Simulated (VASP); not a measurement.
# BeTe (F-43m) in VASP: a series of runs

Aim: see how the results for BeTe move with the level of theory and the settings. Levels: PBEsol, LDA. Tasks: vibrations by perturbation theory, dielectric tensor, elastic constants.

Program: VASP 6.6.1. These are calculated values, not measurements. Logs are shortened: lines on timing, memory, paths and dates and some standing lists are left out, and cuts for length are marked.

### Step 1. The cell of the first run

It takes space group F-43m (No. 216, cubic). The conventional cell has a = 5.540 Å, b = 5.540 Å, c = 5.540 Å, α = 90.00°, β = 90.00°, γ = 90.00°. Within 3.2 Å of Te (site symmetry -43m) lie 4 Be at 2.40 Å. Be (site symmetry -43m) has 4 Te at 2.40 Å within 3.2 Å.

### Step 2. Vibrations by perturbation theory, PBEsol

INCAR

```
PREC = Accurate
ENCUT = 520
EDIFF = 1E-8
ISMEAR = -1
SIGMA = 0.05
LREAL = False
LASPH = True
NELM = 100
ALGO = Normal
ISIF = 2
LWAVE = False
LCHARG = False
GGA = PS
NBANDS = 11
IBRION = 8
NSW = 1
```

KPOINTS

```
Automatic mesh
0
Gamma
  6 6 6
```

POSCAR

```
BeTe
1.0
    0.0000000000      2.7700000000      2.7700000000
    2.7700000000      0.0000000000      2.7700000000
    2.7700000000      2.7700000000      0.0000000000
Te Be
1 1
Direct
    0.7500000000      0.7500000000      0.7500000000
    0.0000000000      0.0000000000      0.0000000000
```

Potentials or basis: VASP PAW PBE potentials, release 64 (Te, Be).

Launch:

```console
$ cat potpaw_PBE.64/Te/POTCAR potpaw_PBE.64/Be/POTCAR > POTCAR
$ mpirun -np 1 vasp_std > vasp.out
```

OUTCAR:

```text
PREC = Accurate
   ENCUT = 520
   EDIFF = 1E-8
   ISMEAR = -1
   LREAL = False
   LASPH = True
   NELM = 100
   ISIF = 2
   GGA = PS
   IBRION = 8
   NSW = 1

 ion  position               nearest neighbor table
   1  0.750  0.750  0.750-   2 2.40   2 2.40   2 2.40   2 2.40
   2  0.000  0.000  0.000-   1 2.40   1 2.40   1 2.40   1 2.40

  LATTYP: Found a face centered cubic cell.
 ALAT       =     5.5400000000

  Lattice vectors:

 A1 = (   0.0000000000,   2.7700000000,   2.7700000000)
 A2 = (   2.7700000000,   0.0000000000,   2.7700000000)
 A3 = (   2.7700000000,   2.7700000000,   0.0000000000)

Analysis of symmetry for initial positions (statically):
=====================================================================
 Subroutine PRICEL returns:
 Original cell was already a primitive cell.

 Routine SETGRP: Setting up the symmetry group for a
 face centered cubic supercell.

 Subroutine GETGRP returns: Found 24 space group operations
 (whereof 24 operations were pure point group operations)
 out of a pool of 48 trial point group operations.

The static configuration has the point symmetry T_d .

Analysis of symmetry for dynamics (positions and initial velocities):
=====================================================================
 Subroutine PRICEL returns:
 Original cell was already a primitive cell.

 Routine SETGRP: Setting up the symmetry group for a
 face centered cubic supercell.

 Subroutine GETGRP returns: Found 24 space group operations
 (whereof 24 operations were pure point group operations)
 out of a pool of 48 trial point group operations.

The dynamic configuration has the point symmetry T_d .

 Subroutine INISYM returns: Found 24 space group operations
 (whereof 24 operations are pure point group operations),
 and found     1 'primitive' translations

----------------------------------------------------------------------------------------

                                     Primitive cell

  volume of cell :      42.5079

  direct lattice vectors                    reciprocal lattice vectors
     0.000000000  2.770000000  2.770000000    -0.180505415  0.180505415  0.180505415
     2.770000000  0.000000000  2.770000000     0.180505415 -0.180505415  0.180505415
     2.770000000  2.770000000  0.000000000     0.180505415  0.180505415 -0.180505415

  length of vectors
     3.917371568  3.917371568  3.917371568     0.312644550  0.312644550  0.312644550

  position of ions in fractional coordinates (direct lattice)
     0.750000000  0.750000000  0.750000000
     0.000000000  0.000000000  0.000000000

  ion indices of the primitive-cell ions
   primitive index   ion index
                 1           1
                 2           2

----------------------------------------------------------------------------------------

 KPOINTS: Automatic mesh

Automatic generation of k-mesh.
 Grid dimensions read from file:
 generate k-points for:    6    6    6

 Generating k-lattice:

  Cartesian coordinates                     Fractional coordinates (reciprocal lattice)
    -0.030084236  0.030084236  0.030084236     0.166666667  0.000000000  0.000000000
     0.030084236 -0.030084236  0.030084236     0.000000000  0.166666667  0.000000000
     0.030084236  0.030084236 -0.030084236     0.000000000  0.000000000  0.166666667

  Length of vectors
     0.052107425  0.052107425  0.052107425

  Shift w.r.t. Gamma in fractional coordinates (k-lattice)
     0.000000000  0.000000000  0.000000000

 Subroutine IBZKPT returns following result:
 ===========================================

 Found     16 irreducible k-points:

[... 67 lines left out ...]
 non-spin polarized calculation
  energy-cutoff  :      520.00
  volume of cell :       42.51
 maximum number of plane-waves:      1167
 NGX is ok and might be reduce to    30
   NGX = 15   NGY = 15   NGZ = 15

--------------------------------------- Ionic step        1  -------------------------------------------

 number of electron       8.0000000 magnetization

 Free energy of the ion-electron system (eV)
  ---------------------------------------------------
  ext. energy  EPLUGINS =         0.00000000
  ---------------------------------------------------
  free energy    TOTEN  =        -8.19624825 eV

  energy without entropy =       -8.19624825  energy(sigma->0) =       -8.19624825

 E-fermi :   6.4369     XC(G=0):  -9.3967

 val. band max:        5.5725369674   @ k =   0.0000   0.0000   0.0000
 cond. band min:       7.2991779888   @ k =   0.5000   0.5000   0.0000
 fundamental gap:      1.7266410214
 Fermi energy:         6.4369423655

 k-point     1 :       0.0000    0.0000    0.0000
  band No.  band energies     occupation
      1      -7.0975      2.00000
      2       5.5725      2.00000
      3       5.5725      2.00000
      4       5.5725      2.00000
      5       9.1249      0.00000
      6       9.1249      0.00000
      7       9.1249      0.00000
      8       9.6680      0.00000
      9      13.8370      0.00000
     10      15.9185      0.00000
     11      15.9185      0.00000
[... 198 lines left out ...]
  band No.  band energies     occupation
      1      -5.0467      2.00000
      2       0.5366      2.00000
      3       1.9198      2.00000
      4       2.2210      2.00000
      5       9.1633      0.00000
      6       9.7831      0.00000
      7      13.0227      0.00000
      8      13.3509      0.00000
      9      16.7397      0.00000
     10      17.6685      0.00000
     11      18.6284      0.00000

------------------------ aborting loop because EDIFF is reached ----------------------------------------

  FORCE on cell =-STRESS in cart. coord.  units (eV):
  Direction    XX          YY          ZZ          XY          YZ          ZX
  --------------------------------------------------------------------------------------
  -------------------------------------------------------------------------------------
  Total        0.6867170      0.6867170      0.6867170     -0.0000000     -0.0000000      0.0000000
  in kB       25.8832663     25.8832663     25.8832663     -0.0000000     -0.0000000      0.0000000
  external PRESSURE =      25.8832663 kB  Pullay stress =       0.0000000 kB

 VOLUME and BASIS-vectors are now :
 -----------------------------------------------------------------------------
  energy-cutoff  :      520.00
  volume of cell :       42.51
      direct lattice vectors                 reciprocal lattice vectors
     0.000000000  2.770000000  2.770000000    -0.180505415  0.180505415  0.180505415
     2.770000000  0.000000000  2.770000000     0.180505415 -0.180505415  0.180505415
     2.770000000  2.770000000  0.000000000     0.180505415  0.180505415 -0.180505415

 POSITION                                       TOTAL-FORCE (eV/Angst)
 -----------------------------------------------------------------------------------
      4.15500      4.15500      4.15500         0.000000      0.000000      0.000000
      0.00000      0.00000      0.00000        -0.000000     -0.000000     -0.000000
 -----------------------------------------------------------------------------------
    total drift:                               -0.000000     -0.000000     -0.000000

  FREE ENERGIE OF THE ION-ELECTRON SYSTEM (eV)
  ---------------------------------------------------
  free  energy   TOTEN  =        -8.1962482543 eV

  energy  without entropy=       -8.1962482527  energy(sigma->0) =       -8.19624825

[... ionic steps 2 to 3 ...]

--------------------------------------- Ionic step        4  -------------------------------------------

------------------------ aborting loop because EDIFF is reached ----------------------------------------

[... ionic steps 5 to 6 ...]

--------------------------------------- Ionic step        7  -------------------------------------------

 Free energy of the ion-electron system (eV)
  ---------------------------------------------------
  ---------------------------------------------------
  free energy    TOTEN  =        -0.00868808 eV

  energy without entropy =       -0.00868808

------------------------ aborting loop because EDIFF is reached ----------------------------------------

 INTERNAL STRAIN TENSOR  FOR ION    2  DIRECTION 1   (eV/Angst):
 -----------------------------------------------------------------------------
     0.00960  0.00000  0.00000
     0.00000 -0.00547 -6.04491
     0.00000 -6.04491 -0.00547

 INTERNAL STRAIN TENSOR FOR ION    2 for displacements in x,y,z  (eV/Angst):
          X           Y           Z          XY          YZ          ZX
  --------------------------------------------------------------------------------
  x     0.00000    -0.00000    -0.00000     0.00000    -6.04491     0.00000
  y     0.00000    -0.00000     0.00000     0.00000     0.00000    -6.04491
  z    -0.00000    -0.00000     0.00000    -6.04491     0.00000     0.00000

 SECOND DERIVATIVES (NOT SYMMETRIZED)
 ------------------------------------
               1X          1Y          1Z          2X          2Y          2Z
  1X    -7.647658    0.000000    0.000000    7.647658    0.000000    0.000000
  1Y     0.000000   -7.647658    0.000000    0.000000    7.647658    0.000000
  1Z     0.000000    0.000000   -7.647658    0.000000    0.000000    7.647658
  2X     7.651627    0.000000    0.000000   -7.651627    0.000000    0.000000
  2Y     0.000000    7.651627    0.000000    0.000000   -7.651627    0.000000
  2Z     0.000000    0.000000    7.651627    0.000000    0.000000   -7.651627

 Eigenvectors and eigenvalues of the dynamical matrix
 ----------------------------------------------------

   1 f  =   14.904115 THz    93.645313 2PiTHz  497.147747 cm-1    61.638437 meV
             X         Y         Z           dx          dy          dz
      4.155000  4.155000  4.155000     0.000000    0.256793    0.000000
      0.000000  0.000000  0.000000     0.000000   -0.966466    0.000000
[... 21 lines left out ...]
   6 f/i=    0.000959 THz     0.006029 2PiTHz    0.032005 cm-1     0.003968 meV
             X         Y         Z           dx          dy          dz
      4.155000  4.155000  4.155000     0.000000   -0.966466    0.000000
      0.000000  0.000000  0.000000     0.000000   -0.256793    0.000000

--------------------------------------------------------------------------------------------------------

 ELASTIC MODULI CONTR FROM IONIC RELAXATION (kBar)
 Direction    XX          YY          ZZ          XY          YZ          ZX
 --------------------------------------------------------------------------------
 XX          -0.0000      0.0000      0.0000     -0.0000      0.0000      0.0000
 YY           0.0000     -0.0000      0.0000     -0.0000     -0.0000     -0.0000
 ZZ           0.0000      0.0000     -0.0000      0.0000     -0.0000      0.0000
 XY          -0.0000     -0.0000      0.0000   -172.5366     -0.0000      0.0000
 YZ           0.0000     -0.0000     -0.0000     -0.0000   -172.5366     -0.0000
 ZX           0.0000     -0.0000      0.0000      0.0000     -0.0000   -172.5366
 --------------------------------------------------------------------------------
```

Run time: 56 s. Hardware: 1 thread of Intel Xeon Platinum 8488C (Sapphire Rapids), shared host; peak memory 0.21 GiB.

What came out:

- Highest phonon frequency at Γ, LO-TO splitting left out: 497 cm⁻¹

Phonon frequencies in cm⁻¹ (negative: imaginary):
| q point | frequencies |
| --- | --- |
| (0.000, 0.000, 0.000) | 0 0 0 497 497 497 |

Caveat: the cell wasn't relaxed at this level first, which shifts response properties; the PAW data sets were made with another functional, which shifts forces and pressure a little; spin-orbit coupling is left out, which moves the levels of the heavy elements.

### Step 3. Dielectric tensor, PBEsol

INCAR

```
SYSTEM = BeTe
PREC = Accurate ; ENCUT = 520
EDIFF = 1E-8 ; ISMEAR = 0
SIGMA = 0.01 ; LREAL = .FALSE.
LASPH = .TRUE. ; NELM = 80
ALGO = Normal ; ISIF = 2
LWAVE = .FALSE. ; LCHARG = .FALSE.
GGA = PS ; LEPSILON = .TRUE.
```

KPOINTS

```
regular mesh
0
G
  8 8 8
  0 0 0
```

POSCAR is that of step 2.

Potentials or basis: VASP PAW PBE potentials, release 64 (Te, Be).

Launch:

```console
$ cat potpaw_PBE.64/Te/POTCAR potpaw_PBE.64/Be/POTCAR > POTCAR
$ mpirun -np 1 vasp_std > vasp.out
```

OUTCAR:

```text
SYSTEM = BeTe
   PREC = Accurate
   ENCUT = 520
   EDIFF = 1E-8
   ISMEAR = 0
   LREAL = .FALSE.
   LASPH = .TRUE.
   NELM = 80
   ISIF = 2
   GGA = PS
   LEPSILON = .TRUE.

 ion  position               nearest neighbor table
   1  0.750  0.750  0.750-   2 2.40   2 2.40   2 2.40   2 2.40
   2  0.000  0.000  0.000-   1 2.40   1 2.40   1 2.40   1 2.40

  LATTYP: Found a face centered cubic cell.
 ALAT       =     5.5400000000

  Lattice vectors:

 A1 = (   0.0000000000,   2.7700000000,   2.7700000000)
 A2 = (   2.7700000000,   0.0000000000,   2.7700000000)
 A3 = (   2.7700000000,   2.7700000000,   0.0000000000)

Analysis of symmetry for initial positions (statically):
=====================================================================
 Subroutine PRICEL returns:
 Original cell was already a primitive cell.

 Routine SETGRP: Setting up the symmetry group for a
 face centered cubic supercell.

[... 485 lines left out ...]

 Free energy of the ion-electron system (eV)
  ---------------------------------------------------
  ---------------------------------------------------
  free energy    TOTEN  =        -0.86726528 eV

  energy without entropy =       -0.86726528

------------------------ aborting loop because EDIFF is reached ----------------------------------------

 PIEZOELECTRIC TENSOR FIELD DIRECTION 3  (e Angst)
 -----------------------------------------------------------------------------
    -0.00057  1.19899  0.00000           (  0.00000 -0.07943  0.00000)
     1.19899 -0.00057  0.00000           ( -0.07943  0.00000  0.00000)
     0.00000  0.00000 -0.00061           (  0.00000  0.00000  0.00000)

 PIEZOELECTRIC TENSOR FIELD DIRECTION 3  (C/m^2)
 -----------------------------------------------------------------------------
    -0.00022  0.45191  0.00000
     0.45191 -0.00022  0.00000
     0.00000  0.00000 -0.00023

 MACROSCOPIC STATIC DIELECTRIC TENSOR (including local field effects in DFT)
 ------------------------------------------------------
           7.764931    -0.000000    -0.000000
           0.000000     7.764931    -0.000000
           0.000000     0.000000     7.764931
 ------------------------------------------------------

 PIEZOELECTRIC TENSOR (including local field effects)  for field in x, y, z        (e  Angst)
          XX          YY          ZZ          XY          YZ          ZX
  --------------------------------------------------------------------------------
  x     0.00000    -0.00000    -0.00000     0.00000     1.20329    -0.00000
  y     0.00000     0.00000     0.00000    -0.00000    -0.00000     1.20329
  z    -0.00000    -0.00000     0.00000     1.20329    -0.00000     0.00000

 PIEZOELECTRIC TENSOR (including local field effects)  for field in x, y, z        (C/m^2)
          XX          YY          ZZ          XY          YZ          ZX
  --------------------------------------------------------------------------------
  x     0.00000    -0.00000    -0.00000     0.00000     0.45354    -0.00000
  y     0.00000     0.00000     0.00000    -0.00000    -0.00000     0.45354
  z    -0.00000    -0.00000     0.00000     0.45354    -0.00000     0.00000

 BORN EFFECTIVE CHARGES (including local field effects) (in |e|, cummulative output)
 ---------------------------------------------------------------------------------
 ion    1
    1    -1.23134    -0.00000    -0.00000
    2    -0.00000    -1.23134     0.00000
    3     0.00000     0.00000    -1.23134
 ion    2
    1     1.23134     0.00000     0.00000
    2     0.00000     1.23134    -0.00000
    3     0.00000    -0.00000     1.23134
```

Wall time 1.7 min (1 thread of Intel Xeon 6975P-C (Granite Rapids), shared host); peak memory 0.25 GiB.

Results:

- Band gap on the k mesh: 1.73 eV, indirect (least direct gap 3.55 eV)
- Electronic dielectric tensor (diagonal): 7.76
- Born charges (mean of the diagonal): Te -1.23; Be +1.23 e

Levels at points of the mesh, in eV from the valence-band top:
| k point | band 2 | band 3 | band 4 | band 5 | band 6 | band 7 |
| --- | --- | --- | --- | --- | --- | --- |
| (0.00, 0.00, 0.00) | 0.00 | 0.00 | 0.00 | 3.55 | 3.55 | 3.55 |
| (0.50, 0.00, 0.00) | -5.90 | -1.22 | -1.22 | 3.17 | 4.53 | 4.53 |
| (0.50, 0.50, 0.00) | -5.40 | -2.85 | -2.85 | 1.73 | 2.54 | 10.02 |

Electronic dielectric tensor:
```
7.76 0.00 0.00
0.00 7.76 0.00
0.00 0.00 7.76
```

Born effective charge tensors (e):
atom 1, Te
```
-1.23  0.00  0.00
 0.00 -1.23  0.00
 0.00  0.00 -1.23
```
atom 2, Be
```
1.23 0.00 0.00
0.00 1.23 0.00
0.00 0.00 1.23
```

Caveat: the PAW data sets were made with another functional, which shifts forces and pressure a little; spin-orbit coupling is left out, which moves the levels of the heavy elements. A k mesh can miss the band edges.

### Step 4. Elastic constants, LDA

INCAR

```
SYSTEM = BeTe
PREC = Accurate
ENCUT = 600
EDIFF = 1E-8
ISMEAR = -1
SIGMA = 0.05
LREAL = .FALSE.
LASPH = .TRUE.
NELM = 80
ALGO = Normal
ISIF = 3
LWAVE = .FALSE.
LCHARG = .FALSE.
GGA = CA
IBRION = 6
NFREE = 2
POTIM = 0.015
NSW = 1
```

KPOINTS

```
regular mesh
0
G
  6 6 6
  0 0 0
```

POSCAR is that of step 3.

Potentials or basis: VASP PAW LDA potentials, release 64 (Te, Be).

Launch:

```console
$ cat potpaw_LDA.64/Te/POTCAR potpaw_LDA.64/Be/POTCAR > POTCAR
$ mpirun -np 1 vasp_std > vasp.out
```

It took 5.9 min on 1 thread of AMD EPYC 7R13, shared host; peak memory 0.16 GiB.

The run converged. Its results:

```
Elastic constants C11, C12, C44                         : 109, 46, 54 GPa
Voigt bulk modulus                                      : 67 GPa
Highest phonon frequency at Γ, LO-TO splitting left out : 489 cm⁻¹
```

Phonon frequencies in cm⁻¹ (negative: imaginary):
| q point | frequencies |
| --- | --- |
| (0.000, 0.000, 0.000) | 0 0 0 489 489 489 |

Elastic tensor in Voigt notation (GPa, in the Cartesian axes of the cell as first typed):
```
109  46  46   0   0   0
 46 109  46   0   0   0
 46  46 109   0   0   0
  0   0   0  54   0   0
  0   0   0   0  54   0
  0   0   0   0   0  54
```

Clamped-ion elastic tensor (GPa):
```
109  46  46   0   0   0
 46 109  46   0   0   0
 46  46 109   0   0   0
  0   0   0  70   0   0
  0   0   0   0  70   0
  0   0   0   0   0  70
```

Pressure term: the cell is under a pressure of 0.83 GPa, the mean of the first three numbers on OUTCAR's first "in kB" line. That line isn't among those quoted here. VASP's IBRION = 6 tables leave the pressure out of the nine constants of the upper-left block (C11, C12, …, C33). This is a convention, and it matters only for a stressed cell: the moduli and the test of stability need the slopes of stress against strain, which include it. So 0.83 GPa was added to those nine, and the others, such as C44, are unchanged. That makes C11 109 GPa in place of 108, and the Voigt bulk modulus 67 GPa in place of 66.

Caveat: spin-orbit coupling is left out, which moves the levels of the heavy elements.

### Step 5. Elastic constants, PBEsol

INCAR

```
ALGO     = Normal         # electronic algorithm
EDIFF    = 1E-8           # SCF threshold, eV
ENCUT    = 600            # plane-wave cutoff, eV
GGA      = PS             # functional
IBRION   = 6              # ionic algorithm
ISIF     = 3              # what is computed and relaxed
ISMEAR   = -1             # smearing method
LASPH    = T              # aspherical terms in the spheres
LCHARG   = F              # write CHGCAR
LREAL    = F              # projectors in reciprocal space
LWAVE    = F              # write WAVECAR
NBANDS   = 11             # bands
NELM     = 100            # most SCF steps
NFREE    = 2            
NSW      = 1              # ionic steps
POTIM    = 0.015          # step
PREC     = Accurate       # precision mode
SIGMA    = 0.05           # smearing width, eV
```

KPOINTS

```
k-points
0
Gamma
  6 6 6
```

POSCAR is that of step 4.

Potentials or basis: VASP PAW PBE potentials, release 64 (Te, Be).

Launch:

```console
$ cat potpaw_PBE.64/Te/POTCAR potpaw_PBE.64/Be/POTCAR > POTCAR
$ mpirun -np 1 vasp_std > vasp.out
```

It took 7.6 min on 1 thread of AMD EPYC 7R13, shared host; peak memory 0.21 GiB.

It converged, with:

```
Elastic constants C11, C12, C44                         : 111, 50, 54 GPa
Voigt bulk modulus                                      : 70 GPa
Highest phonon frequency at Γ, LO-TO splitting left out : 497 cm⁻¹
```

Phonon frequencies in cm⁻¹ (negative: imaginary):
```tsv
q point	frequencies
(0.000, 0.000, 0.000)	0 0 0 497 497 497
```

Elastic tensor in Voigt notation (GPa, in the Cartesian axes of the cell as first typed):
```
111  50  50   0   0   0
 50 111  50   0   0   0
 50  50 111   0   0   0
  0   0   0  54   0   0
  0   0   0   0  54   0
  0   0   0   0   0  54
```

Clamped-ion elastic tensor (GPa):
```
111  50  50   0   0   0
 50 111  50   0   0   0
 50  50 111   0   0   0
  0   0   0  72   0   0
  0   0   0   0  72   0
  0   0   0   0   0  72
```

Pressure term: here the cell is under a pressure of 2.6 GPa, so 2.6 GPa was added to the nine constants of the upper-left block (C11, C12, …, C33). That makes C11 111 GPa in place of 108, and the Voigt bulk modulus 70 GPa in place of 68.

Caveat: the cell is under stress, which shifts elastic constants; the PAW data sets were made with another functional, which shifts forces and pressure a little; spin-orbit coupling is left out, which moves the levels of the heavy elements.
